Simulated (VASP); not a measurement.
# SiC in VASP: single point with revPBE+D3(BJ)

Aim: the single point of SiC with revPBE+D3(BJ).

Program: VASP 6.6.1. These are calculated values, not measurements. Logs are shortened: lines on timing, memory, paths and dates and some standing lists are left out, and cuts for length are marked.

**1. The cell of the first run**

The cell holds a slab with vacuum, 8 atoms: a = 6.192 Å, b = 6.192 Å, c = 20.899 Å, α = 90.00°, β = 90.00°, γ = 120.00°.

**2. Single point, revPBE+D3(BJ)**

INCAR reads:

```
SYSTEM = SiC
PREC = Accurate
ENCUT = 520
EDIFF = 1E-6
ISMEAR = 0
SIGMA = 0.04
LREAL = .FALSE.
LASPH = .TRUE.
NELM = 120
ALGO = Normal
ISIF = 2
LWAVE = .FALSE.
LCHARG = .FALSE.
LDIPOL = .TRUE.
IDIPOL = 3
DIPOL = 0.5 0.5 0.639
GGA = RE
IVDW = 12
NBANDS = 26
GGA_COMPAT = .FALSE.
NELMDL = -8
```

KPOINTS reads:

```
regular mesh
0
G
  6 6 1
  0 0 0
```

POSCAR reads:

```
SiC
1.0
    6.1924391104      0.0000000000      0.0000000000
   -3.0962195552      5.3628095810      0.0000000000
    0.0000000000      0.0000000000     20.8990169766
Si C
4 4
Direct
    0.6666666667      0.3333333333      0.6358991797
    0.6644518044      0.8330214524      0.6319108222
    0.1685696479      0.3355481956      0.6319108222
    0.1669785476      0.8314303521      0.6319108222
    0.8356759456      0.1685279606      0.6454893694
    0.8314720394      0.6671479851      0.6454893694
    0.3328520149      0.1643240544      0.6454893694
    0.3333333333      0.6666666667      0.6476037112
```

Potentials or basis: VASP PAW PBE potentials, release 64 (Si, C).

Started as:

```sh
cat potpaw_PBE.64/Si/POTCAR potpaw_PBE.64/C/POTCAR > POTCAR
mpirun -np 1 vasp_std > vasp.out
```

OUTCAR:

```text
SYSTEM = SiC
   PREC = Accurate
   ENCUT = 520
   EDIFF = 1E-6
   ISMEAR = 0
   LREAL = .FALSE.
   LASPH = .TRUE.
   NELM = 120
   ISIF = 2
   GGA = RE
   IVDW = 12
   NELMDL = -8
 IVDW          = 12

 ion  position               nearest neighbor table
   1  0.667  0.333  0.636-   5 1.80   7 1.80   6 1.80   2 3.09   4 3.09   3 3.09   3 3.10   4 3.10
                             2 3.10
   2  0.664  0.833  0.632-   8 1.81   6 1.81   5 1.82   4 3.08   3 3.08   1 3.09   1 3.10   4 3.12
                             3 3.12
   3  0.169  0.336  0.632-   8 1.81   5 1.81   7 1.82   4 3.08   2 3.08   1 3.09   1 3.10   2 3.12
                             4 3.12
   4  0.167  0.831  0.632-   8 1.81   7 1.81   6 1.82   2 3.08   3 3.08   1 3.09   1 3.10   2 3.12
                             3 3.12
   5  0.836  0.169  0.645-   1 1.80   3 1.81   2 1.82
   6  0.831  0.667  0.645-   1 1.80   2 1.81   4 1.82
   7  0.333  0.164  0.645-   1 1.80   4 1.81   3 1.82
   8  0.333  0.667  0.648-   4 1.81   2 1.81   3 1.81

  LATTYP: Found a hexagonal cell.
 ALAT       =     6.1924391104
 C/A-ratio  =     3.3749249050

  Lattice vectors:

 A1 = (   6.1924391104,   0.0000000000,   0.0000000000)
 A2 = (  -3.0962195552,   5.3628095810,   0.0000000000)
 A3 = (   0.0000000000,   0.0000000000,  20.8990169766)

Analysis of symmetry for initial positions (statically):
=====================================================================
 Subroutine PRICEL returns:
 Original cell was already a primitive cell.

 Routine SETGRP: Setting up the symmetry group for a
 hexagonal supercell.

 Subroutine GETGRP returns: Found  3 space group operations
 (whereof  3 operations were pure point group operations)
 out of a pool of 24 trial point group operations.

The static configuration has the point symmetry C_3 .

Analysis of symmetry for dynamics (positions and initial velocities):
=====================================================================
 Subroutine PRICEL returns:
 Original cell was already a primitive cell.

 Routine SETGRP: Setting up the symmetry group for a
 hexagonal supercell.

 Subroutine GETGRP returns: Found  3 space group operations
 (whereof  3 operations were pure point group operations)
 out of a pool of 24 trial point group operations.

The dynamic configuration has the point symmetry C_3 .

 Subroutine INISYM returns: Found  3 space group operations
 (whereof  3 operations are pure point group operations),
 and found     1 'primitive' translations

----------------------------------------------------------------------------------------

                                     Primitive cell

  volume of cell :     694.0328

  direct lattice vectors                    reciprocal lattice vectors
     6.192439110  0.000000000  0.000000000     0.161487256  0.093234711  0.000000000
    -3.096219555  5.362809581  0.000000000     0.000000000  0.186469421  0.000000000
     0.000000000  0.000000000 20.899016977     0.000000000  0.000000000  0.047849141

  length of vectors
     6.192439110  6.192439110 20.899016977     0.186469421  0.186469421  0.047849141

  position of ions in fractional coordinates (direct lattice)
     0.666666667  0.333333333  0.635899180
     0.664451804  0.833021452  0.631910822
     0.168569648  0.335548196  0.631910822
     0.166978548  0.831430352  0.631910822
     0.835675946  0.168527961  0.645489369
     0.831472039  0.667147985  0.645489369
     0.332852015  0.164324054  0.645489369
     0.333333333  0.666666667  0.647603711

  ion indices of the primitive-cell ions
   primitive index   ion index
                 1           1
                 2           2
                 3           3
                 4           4
                 5           5
                 6           6
                 7           7
                 8           8

----------------------------------------------------------------------------------------

 KPOINTS: regular mesh

Automatic generation of k-mesh.
 Grid dimensions read from file:
 generate k-points for:    6    6    1

 Generating k-lattice:

  Cartesian coordinates                     Fractional coordinates (reciprocal lattice)
     0.026914543  0.015539118  0.000000000     0.166666667 -0.000000000  0.000000000
     0.000000000  0.031078237  0.000000000     0.000000000  0.166666667  0.000000000
     0.000000000  0.000000000  0.047849141     0.000000000  0.000000000  1.000000000

  Length of vectors
     0.031078237  0.031078237  0.047849141

  Shift w.r.t. Gamma in fractional coordinates (k-lattice)
     0.000000000  0.000000000  0.000000000

 Subroutine IBZKPT returns following result:
 ===========================================

 Found      8 irreducible k-points:

 Following reciprocal coordinates:
            Coordinates               Weight
  0.000000  0.000000  0.000000      1.000000
  0.166667  0.000000  0.000000      6.000000
  0.333333  0.000000  0.000000      6.000000
  0.500000  0.000000  0.000000      3.000000
  0.166667  0.166667  0.000000      6.000000
  0.333333  0.166667  0.000000      6.000000
 -0.333333  0.500000  0.000000      6.000000
  0.333333  0.333333  0.000000      2.000000
   k-points           NKPTS =      8   k-points in BZ     NKDIM =      8   number of bands    NBANDS=     26
   number of dos      NEDOS =    301   number of ions     NIONS =      8
   total plane-waves  NPLWV = 368640
   dimension x,y,z NGX =    48 NGY =   48 NGZ =  160
   dimension x,y,z NGXF=    96 NGYF=   96 NGZF=  320
   ions per type =               4   4
   NGX,Y,Z   is equivalent  to a cutoff of  12.89, 12.89, 12.73 a.u.
   NGXF,Y,Z  is equivalent  to a cutoff of  25.77, 25.77, 25.46 a.u.
 SYSTEM =  SiC
   PREC   = accura    normal or accurate (medium, high low for compatibility)
   ISTART =      0    job   : 0-new  1-cont  2-samecut
   ICHARG =      2    charge: 1-file 2-atom 10-const
   ISPIN  =      1    spin polarized calculation?
   LNONCOLLINEAR =      F non collinear calculations
   LSORBIT =      F    spin-orbit coupling
   LASPH  =      T    aspherical Exc in radial PAW
   ENCUT  =  520.0 eV  38.22 Ry    6.18 a.u.  11.51 11.51 38.86*2*pi/ulx,y,z
   NELM   =    120;   NELMIN=  2; NELMDL= -8     # of ELM steps
   EDIFF  = 0.1E-05   stopping-criterion for ELM
   LREAL  =      F    real-space projection
   EDIFFG = 0.1E-04   stopping-criterion for IOM
   NSW    =      0    number of steps for IOM
   IBRION =     -1    ionic relax: 0-MD 1-quasi-New 2-CG
   NFREE  =      0    steps in history (QN), initial steepest desc. (CG)
   ISIF   =      2    stress and relaxation
   ISYM   =      2    0-nonsym 1-usesym 2-fastsym
   POTIM  = 0.5000    time-step for ionic-motion
   TEBEG  =    0.0;   TEEND  =   0.0 temperature during run
   PSTRESS=    0.0 pullay stress
   NELECT =      32.0000    total number of electrons
   NUPDOWN=      -1.0000    fix difference up-down
   EMIN   =  10.00;   EMAX   =-10.00  energy-range for DOS
   EFERMI =   0.00;   METHOD = LEGACY
   ISMEAR =     0;   SIGMA  =   0.04  broadening in eV -4-tet -1-fermi 0-gaus
   EFERMI_NEDOS =   21; number of points for ismear=-14 and -15
   IALGO  =     38    algorithm
   IMIX   =      4    mixing-type and parameters
     AMIX     =   0.40;   BMIX     =  1.00
     AMIX_MAG =   1.60;   BMIX_MAG =  1.00
  volume/ion in A,a.u.               =      86.75       585.45
  Fermi-wavevector in a.u.,A,eV,Ry     =   0.587036  1.109337  4.688723  0.344611
  Thomas-Fermi vector in A             =   1.633753
   LORBIT       =      0    0 simple, 1 ext, 2 COOP (PROOUT), +10 PAW based schemes
   GGA     = RE    functional components
   LHFCALC =     F    Hartree Fock is set to
   AEXX    =    0.0000 exact exchange contribution
   IVDW    =    12    specifies the selected vdW correction
   LEPSILON=     F    determine dielectric tensor
   LRPA    =     F    only Hartree local field effects (RPA)
 non-spin polarized calculation
 Gauss-broadening in eV      SIGMA  =   0.04
  energy-cutoff  :      520.00
  volume of cell :      694.03
 maximum number of plane-waves:     18761
 NGX is ok and might be reduce to    48
   NGX = 23   NGY = 23   NGZ = 77

 dipolmoment           0.000000      0.000000     -0.000014 electrons x Angstroem

 number of electron      32.0000001 magnetization

 dipolmoment           0.000000      0.000000      0.224306 electrons x Angstroem

 Free energy of the ion-electron system (eV)
  ---------------------------------------------------
  ext. energy  EPLUGINS =         0.00000000
  ---------------------------------------------------
  free energy    TOTEN  =       -53.36008392 eV

  energy without entropy =      -53.36008392  energy(sigma->0) =      -53.36008392

 E-fermi :  -3.1804     XC(G=0):  -2.1106

 val. band max:       -3.4168937912   @ k =   0.3333   0.3333   0.0000
 cond. band min:      -1.4045710005   @ k =   0.0000   0.0000   0.0000
 fundamental gap:      2.0123227907
 Fermi energy:        -3.1803992262

 k-point     1 :       0.0000    0.0000    0.0000
  band No.  band energies     occupation
      1     -17.0430      2.00000
      2     -14.1881      2.00000
      3     -14.0856      2.00000
      4     -14.0856      2.00000
      5     -11.1538      2.00000
      6     -11.1538      2.00000
[... 18 lines left out ...]
     25       1.6538      0.00000
     26       2.1956      0.00000

 k-point     2 :       0.1667    0.0000    0.0000
  band No.  band energies     occupation
      1     -16.9290      2.00000
      2     -14.5505      2.00000
      3     -14.2057      2.00000
      4     -14.1453      2.00000
      5     -10.9255      2.00000
      6     -10.8891      2.00000
[... 18 lines left out ...]
     25       1.7996      0.00000
[... 144 lines left out ...]
     25       2.6340      0.00000
     26       2.7748      0.00000

 k-point     8 :       0.3333    0.3333    0.0000
  band No.  band energies     occupation
      1     -15.7805      2.00000
      2     -15.7169      2.00000
      3     -15.6711      2.00000
      4     -13.5390      2.00000
      5     -10.5214      2.00000
      6      -8.8849      2.00000
[... 18 lines left out ...]
     25       2.7628      0.00000
     26       2.9971      0.00000

------------------------ aborting loop because EDIFF is reached ----------------------------------------

 vacuum level on the upper side and lower side of the slab       (xc-potential included)         0.452        -0.726

 Edisp (eV)   -2.07250

 E8    (eV) :    -1.4003

  FORCE on cell =-STRESS in cart. coord.  units (eV):
  Direction    XX          YY          ZZ          XY          YZ          ZX
  --------------------------------------------------------------------------------------
  -------------------------------------------------------------------------------------
  Total      -1.40399    -1.40399    -1.68746     0.00000    -0.00000    -0.00000
  in kB      -3.24111    -3.24111    -3.89551     0.00000    -0.00000    -0.00000
  external pressure =       -3.46 kB  Pullay stress =        0.00 kB

 VOLUME and BASIS-vectors are now :
 -----------------------------------------------------------------------------
  energy-cutoff  :      520.00
  volume of cell :      694.03
      direct lattice vectors                 reciprocal lattice vectors
     6.192439110  0.000000000  0.000000000     0.161487256  0.093234711  0.000000000
    -3.096219555  5.362809581  0.000000000     0.000000000  0.186469421  0.000000000
     0.000000000  0.000000000 20.899016977     0.000000000  0.000000000  0.047849141

 POSITION                                       TOTAL-FORCE (eV/Angst)
 -----------------------------------------------------------------------------------
      3.09622      1.78760     13.28967        -0.000000      0.000000      0.958003
      1.53536      4.46734     13.20632         0.238107      0.314047      1.644905
      0.00493      1.79948     13.20632         0.152919     -0.363231      1.644905
     -1.54029      4.45880     13.20632        -0.391027      0.049183      1.644905
      4.65307      0.90378     13.49009        -0.023911     -0.288254     -1.430019
      3.08320      3.57779     13.49009         0.261591      0.123419     -1.430019
      1.55238      0.88124     13.49009        -0.237680      0.164835     -1.430019
     -0.00000      3.57521     13.53428        -0.000000      0.000000     -1.602660
 -----------------------------------------------------------------------------------
    total drift:                                0.000000     -0.000000     -0.000022

  FREE ENERGIE OF THE ION-ELECTRON SYSTEM (eV)
  ---------------------------------------------------
  free  energy   TOTEN  =       -55.4325802516 eV

  energy  without entropy=      -55.4325802516  energy(sigma->0) =      -55.43258025

 vacuum level on the upper side and lower side of the slab         2.103         0.896
```

It took 9.3 min on 1 thread of AMD EPYC 7R13, shared host; peak memory 0.76 GiB.

What came out:

```yaml
Free_energy: -55.4326 eV
Largest_force: 1.691 eV/Å
Band_gap_on_the_k_mesh: 2.01 eV
Dispersion_energy_per_atom: -0.259 eV
```

Forces in eV/Å, atoms in the order of the input:
```
Si   0.000  0.000  0.958
Si   0.238  0.314  1.645
Si   0.153 -0.363  1.645
Si  -0.391  0.049  1.645
C   -0.024 -0.288 -1.430
C    0.262  0.123 -1.430
C   -0.238  0.165 -1.430
C    0.000  0.000 -1.603
```

Caveat: the PAW data sets were made with another functional, which shifts forces and pressure a little.
